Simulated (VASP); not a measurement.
# GaP (R3m) in VASP: a series of runs

Aim: see how the results for GaP move with the level of theory and the settings. Levels: PBE, r2SCAN. Tasks: single point.

Program: VASP 6.6.1. These are calculated values, not measurements. Logs are shortened: lines on timing, memory, paths and dates and some standing lists are left out, and cuts for length are marked.

## Step 1: The cell of the first run

The structure is trigonal, space group R3m (No. 160). Conventional cell: a = 3.777 Å, b = 3.777 Å, c = 9.526 Å, α = 90.00°, β = 90.00°, γ = 120.00°. Ga (site symmetry 3m) has 4 P at 2.33 to 2.36 Å within 3.1 Å. Within 3.1 Å of P (site symmetry 3m) lie 4 Ga at 2.33 to 2.36 Å.

## Step 2: Single point, PBE (epitaxial 111 strain -2.0%)

Contents of INCAR:

```
PREC = Accurate
ENCUT = 500
EDIFF = 1E-6
ISMEAR = -1
SIGMA = 0.02
LREAL = F
LASPH = T
NELM = 120
ALGO = Normal
ISIF = 2
LWAVE = F
LCHARG = F
GGA = PE
NBANDS = 16
GGA_COMPAT = F
```

Contents of KPOINTS:

```
regular mesh
0
Gamma
  8 8 8
```

Contents of POSCAR:

```
GaP
1.0
    0.0526952480      2.7235865497      2.7235865497
    2.7235865497      0.0526952480      2.7235865497
    2.7235865497      2.7235865497      0.0526952480
Ga P
1 1
Direct
    0.0013733777      0.0013733777      0.0013733777
    0.2486266223      0.2486266223      0.2486266223
```

Potentials or basis: VASP PAW PBE potentials, release 64 (Ga_d, P).

The run is started by

```console
$ cat potpaw_PBE.64/Ga_d/POTCAR potpaw_PBE.64/P/POTCAR > POTCAR
$ mpirun -np 1 vasp_std > vasp.out
```

OUTCAR:

```text
PREC = Accurate
   ENCUT = 500
   EDIFF = 1E-6
   ISMEAR = -1
   LREAL = F
   LASPH = T
   NELM = 120
   ISIF = 2
   GGA = PE

 ion  position               nearest neighbor table
   1  0.001  0.001  0.001-   2 2.33   2 2.33   2 2.33   2 2.36
   2  0.249  0.249  0.249-   1 2.33   1 2.33   1 2.33   1 2.36

  LATTYP: Found a trigonal (rhomboedric) cell.
 ALAT       =     3.8520934797
 COS(alpha) =     0.5192505545

  Lattice vectors:

 A1 = (   0.0526952480,   2.7235865497,   2.7235865497)
 A2 = (   2.7235865497,   0.0526952480,   2.7235865497)
 A3 = (   2.7235865497,   2.7235865497,   0.0526952480)

Analysis of symmetry for initial positions (statically):
=====================================================================
 Subroutine PRICEL returns:
 Original cell was already a primitive cell.

 Routine SETGRP: Setting up the symmetry group for a
 trigonal (rhombohedral) supercell.

 Subroutine GETGRP returns: Found  6 space group operations
 (whereof  6 operations were pure point group operations)
 out of a pool of 12 trial point group operations.

The static configuration has the point symmetry C_3v.

Analysis of symmetry for dynamics (positions and initial velocities):
=====================================================================
 Subroutine PRICEL returns:
 Original cell was already a primitive cell.

 Routine SETGRP: Setting up the symmetry group for a
 trigonal (rhombohedral) supercell.

 Subroutine GETGRP returns: Found  6 space group operations
 (whereof  6 operations were pure point group operations)
 out of a pool of 12 trial point group operations.

The dynamic configuration has the point symmetry C_3v.

 Subroutine INISYM returns: Found  6 space group operations
 (whereof  6 operations are pure point group operations),
 and found     1 'primitive' translations

----------------------------------------------------------------------------------------

                                     Primitive cell

  volume of cell :      39.2342

  direct lattice vectors                    reciprocal lattice vectors
     0.052695248  2.723586550  2.723586550    -0.188997056  0.185409795  0.185409795
     2.723586550  0.052695248  2.723586550     0.185409795 -0.188997056  0.185409795
     2.723586550  2.723586550  0.052695248     0.185409795  0.185409795 -0.188997056

  length of vectors
     3.852093480  3.852093480  3.852093480     0.323223562  0.323223562  0.323223562

  position of ions in fractional coordinates (direct lattice)
     0.001373378  0.001373378  0.001373378
     0.248626622  0.248626622  0.248626622

  ion indices of the primitive-cell ions
   primitive index   ion index
                 1           1
                 2           2

----------------------------------------------------------------------------------------

 KPOINTS: regular mesh

Automatic generation of k-mesh.
 Grid dimensions read from file:
 generate k-points for:    8    8    8

 Generating k-lattice:

  Cartesian coordinates                     Fractional coordinates (reciprocal lattice)
    -0.023624632  0.023176224  0.023176224     0.125000000 -0.000000000 -0.000000000
     0.023176224 -0.023624632  0.023176224    -0.000000000  0.125000000 -0.000000000
     0.023176224  0.023176224 -0.023624632    -0.000000000 -0.000000000  0.125000000

  Length of vectors
     0.040402945  0.040402945  0.040402945

  Shift w.r.t. Gamma in fractional coordinates (k-lattice)
     0.000000000  0.000000000  0.000000000

 Subroutine IBZKPT returns following result:
 ===========================================

 Found     65 irreducible k-points:

 Following reciprocal coordinates:
            Coordinates               Weight
  0.000000  0.000000  0.000000      1.000000
  0.125000  0.000000 -0.000000      6.000000
  0.250000  0.000000 -0.000000      6.000000
  0.375000  0.000000  0.000000      6.000000
  0.500000  0.000000 -0.000000      3.000000
  0.125000  0.125000 -0.000000      6.000000
[... 16 lines left out ...]
  0.250000  0.125000  0.125000      6.000000
  0.375000  0.125000  0.125000      6.000000
 [... further k-points ...]
   k-points           NKPTS =     65   k-points in BZ     NKDIM =     65   number of bands    NBANDS=     16
   number of dos      NEDOS =    301   number of ions     NIONS =      2
   total plane-waves  NPLWV =  21952
   dimension x,y,z NGX =    28 NGY =   28 NGZ =   28
   dimension x,y,z NGXF=    56 NGYF=   56 NGZF=   56
   ions per type =               1   1
   NGX,Y,Z   is equivalent  to a cutoff of  12.08, 12.08, 12.08 a.u.
   NGXF,Y,Z  is equivalent  to a cutoff of  24.17, 24.17, 24.17 a.u.
 SYSTEM =  unknown system
   PREC   = accura    normal or accurate (medium, high low for compatibility)
   ISTART =      0    job   : 0-new  1-cont  2-samecut
   ICHARG =      2    charge: 1-file 2-atom 10-const
   ISPIN  =      1    spin polarized calculation?
   LNONCOLLINEAR =      F non collinear calculations
   LSORBIT =      F    spin-orbit coupling
   LASPH  =      T    aspherical Exc in radial PAW
   ENCUT  =  500.0 eV  36.75 Ry    6.06 a.u.   7.02  7.02  7.02*2*pi/ulx,y,z
   NELM   =    120;   NELMIN=  2; NELMDL= -5     # of ELM steps
   EDIFF  = 0.1E-05   stopping-criterion for ELM
   LREAL  =      F    real-space projection
   EDIFFG = 0.1E-04   stopping-criterion for IOM
   NSW    =      0    number of steps for IOM
   IBRION =     -1    ionic relax: 0-MD 1-quasi-New 2-CG
   NFREE  =      0    steps in history (QN), initial steepest desc. (CG)
   ISIF   =      2    stress and relaxation
   ISYM   =      2    0-nonsym 1-usesym 2-fastsym
   POTIM  = 0.5000    time-step for ionic-motion
   TEBEG  =    0.0;   TEEND  =   0.0 temperature during run
   PSTRESS=    0.0 pullay stress
   NELECT =      18.0000    total number of electrons
   NUPDOWN=      -1.0000    fix difference up-down
   EMIN   =  10.00;   EMAX   =-10.00  energy-range for DOS
   EFERMI =   0.00;   METHOD = LEGACY
   ISMEAR =    -1;   SIGMA  =   0.02  broadening in eV -4-tet -1-fermi 0-gaus
   EFERMI_NEDOS =   21; number of points for ismear=-14 and -15
   IALGO  =     38    algorithm
   IMIX   =      4    mixing-type and parameters
     AMIX     =   0.40;   BMIX     =  1.00
     AMIX_MAG =   1.60;   BMIX_MAG =  1.00
  volume/ion in A,a.u.               =      19.62       132.38
  Fermi-wavevector in a.u.,A,eV,Ry     =   1.262634  2.386032 21.691009  1.594244
  Thomas-Fermi vector in A             =   2.396032
   LORBIT       =      0    0 simple, 1 ext, 2 COOP (PROOUT), +10 PAW based schemes
   GGA     = PE    functional components
   LHFCALC =     F    Hartree Fock is set to
   AEXX    =    0.0000 exact exchange contribution
   IVDW    =     0    specifies the selected vdW correction
   LEPSILON=     F    determine dielectric tensor
   LRPA    =     F    only Hartree local field effects (RPA)
 non-spin polarized calculation
  energy-cutoff  :      500.00
  volume of cell :       39.23
 maximum number of plane-waves:      1007
   NGX = 15   NGY = 15   NGZ = 15

 number of electron      17.9999994 magnetization

 Free energy of the ion-electron system (eV)
  ---------------------------------------------------
  ext. energy  EPLUGINS =         0.00000000
  ---------------------------------------------------
  free energy    TOTEN  =        -9.07575726 eV

  energy without entropy =       -9.07575726  energy(sigma->0) =       -9.07575726

 E-fermi :   5.4656     XC(G=0):  -9.9773

 val. band max:        5.0630885758   @ k =   0.0000   0.0000   0.0000
 cond. band min:       6.4740025840   @ k =   0.5000   0.5000  -0.0000
 fundamental gap:      1.4109140082
 Fermi energy:         5.4656286820

 k-point     1 :       0.0000    0.0000    0.0000
  band No.  band energies     occupation
      1      -9.6311      2.00000
      2      -9.6311      2.00000
      3      -9.6298      2.00000
      4      -9.5212      2.00000
      5      -9.5212      2.00000
      6      -7.7531      2.00000
[... 8 lines left out ...]
     15      14.8134      0.00000
     16      14.8134      0.00000

 k-point     2 :       0.1250    0.0000   -0.0000
  band No.  band energies     occupation
      1      -9.6478      2.00000
      2      -9.6257      2.00000
      3      -9.6244      2.00000
      4      -9.5216      2.00000
      5      -9.5210      2.00000
      6      -7.5383      2.00000
[... 8 lines left out ...]
     15      14.2066      0.00000
     16      14.8768      0.00000

 k-point     3 :       0.2500    0.0000   -0.0000
  band No.  band energies     occupation
      1      -9.6835      2.00000
      2      -9.6143      2.00000
      3      -9.6130      2.00000
      4      -9.5209      2.00000
      5      -9.5187      2.00000
      6      -6.9296      2.00000
[... 8 lines left out ...]
     15      14.1200      0.00000
     16      14.9615      0.00000

 k-point     4 :       0.3750    0.0000    0.0000
  band No.  band energies     occupation
      1      -9.7149      2.00000
      2      -9.6058      2.00000
      3      -9.6044      2.00000
      4      -9.5173      2.00000
      5      -9.5133      2.00000
      6      -6.0730      2.00000
[... 8 lines left out ...]
     15      15.2239      0.00000
     16      15.4680      0.00000

 k-point     5 :       0.5000    0.0000   -0.0000
  band No.  band energies     occupation
      1      -9.7270      2.00000
      2      -9.6033      2.00000
      3      -9.6018      2.00000
      4      -9.5147      2.00000
      5      -9.5101      2.00000
      6      -5.5359      2.00000
[... 8 lines left out ...]
     15      16.4990      0.00000
     16      17.0616      0.00000

 k-point     6 :       0.1250    0.1250   -0.0000
  band No.  band energies     occupation
      1      -9.6567      2.00000
      2      -9.6213      2.00000
      3      -9.6197      2.00000
      4      -9.5259      2.00000
      5      -9.5177      2.00000
      6      -7.4719      2.00000
[... 8 lines left out ...]
     15      15.0597      0.00000
     16      15.2283      0.00000
[... 267 lines left out ...]
 k-point    21 :       0.5000    0.5000   -0.0000
  band No.  band energies     occupation
      1      -9.7614      2.00000
      2      -9.5623      2.00000
      3      -9.5610      2.00000
      4      -9.5554      2.00000
      5      -9.4968      2.00000
      6      -4.6389      2.00000
[... 8 lines left out ...]
     15      17.4550      0.00000
     16      18.1070      0.00000

 k-point    22 :       0.1250    0.1250    0.1250
  band No.  band energies     occupation
      1      -9.6442      2.00000
      2      -9.6265      2.00000
      3      -9.6265      2.00000
      4      -9.5212      2.00000
      5      -9.5212      2.00000
      6      -7.5522      2.00000
[... 8 lines left out ...]
     15      14.2361      0.00000
     16      14.7607      0.00000

 k-point    23 :       0.2500    0.1250    0.1250
  band No.  band energies     occupation
      1      -9.6670      2.00000
      2      -9.6203      2.00000
      3      -9.6155      2.00000
      4      -9.5239      2.00000
      5      -9.5188      2.00000
      6      -7.2144      2.00000
[... 8 lines left out ...]
     15      14.4266      0.00000
     16      15.9317      0.00000

 k-point    24 :       0.3750    0.1250    0.1250
  band No.  band energies     occupation
      1      -9.6984      2.00000
      2      -9.6081      2.00000
      3      -9.6053      2.00000
      4      -9.5223      2.00000
      5      -9.5175      2.00000
      6      -6.5158      2.00000
[... 8 lines left out ...]
     15      15.3990      0.00000
     16      16.1678      0.00000

 [... further k-points ...]
[... 5 lines left out ...]
  --------------------------------------------------------------------------------------
  -------------------------------------------------------------------------------------
  Total        1.3137473      1.3137473      1.3137473     -0.3438631     -0.3438631     -0.3438631
  in kB       53.6485156     53.6485156     53.6485156    -14.0420808    -14.0420808    -14.0420808
  external PRESSURE =      53.6485156 kB  Pullay stress =       0.0000000 kB

 VOLUME and BASIS-vectors are now :
 -----------------------------------------------------------------------------
  energy-cutoff  :      500.00
  volume of cell :       39.23
      direct lattice vectors                 reciprocal lattice vectors
     0.052695248  2.723586550  2.723586550    -0.188997056  0.185409795  0.185409795
     2.723586550  0.052695248  2.723586550     0.185409795 -0.188997056  0.185409795
     2.723586550  2.723586550  0.052695248     0.185409795  0.185409795 -0.188997056

 POSITION                                       TOTAL-FORCE (eV/Angst)
 -----------------------------------------------------------------------------------
      0.00755      0.00755      0.00755         0.007967      0.007967      0.007967
      1.36741      1.36741      1.36741        -0.007967     -0.007967     -0.007967
 -----------------------------------------------------------------------------------
    total drift:                               -0.000193     -0.000193     -0.000194

  FREE ENERGIE OF THE ION-ELECTRON SYSTEM (eV)
  ---------------------------------------------------
  free  energy   TOTEN  =        -9.0757572644 eV

  energy  without entropy=       -9.0757572644  energy(sigma->0) =       -9.07575726
```

It took 34 s on 1 thread of AMD EPYC 9R45 (Zen 5), shared host; peak memory 0.14 GiB.

What came out:

```yaml
Free_energy: -9.0758 eV
Pressure: 5.4 GPa
Largest_force: 0.014 eV/Å
Band_gap_on_the_k_mesh: 1.41 eV, indirect (least direct gap 1.94 eV)
```

Forces in eV/Å, atoms in the order of the input:
```
Ga   0.008  0.008  0.008
P   -0.008 -0.008 -0.008
```

Stress tensor (GPa, compression positive):
```
 5.36 -1.40 -1.40
-1.40  5.36 -1.40
-1.40 -1.40  5.36
```

Caveat: the cell differs from its parent crystal (epitaxial 111 strain -2.0%). A k mesh can miss the band edges.

[end of part 1 of 2]
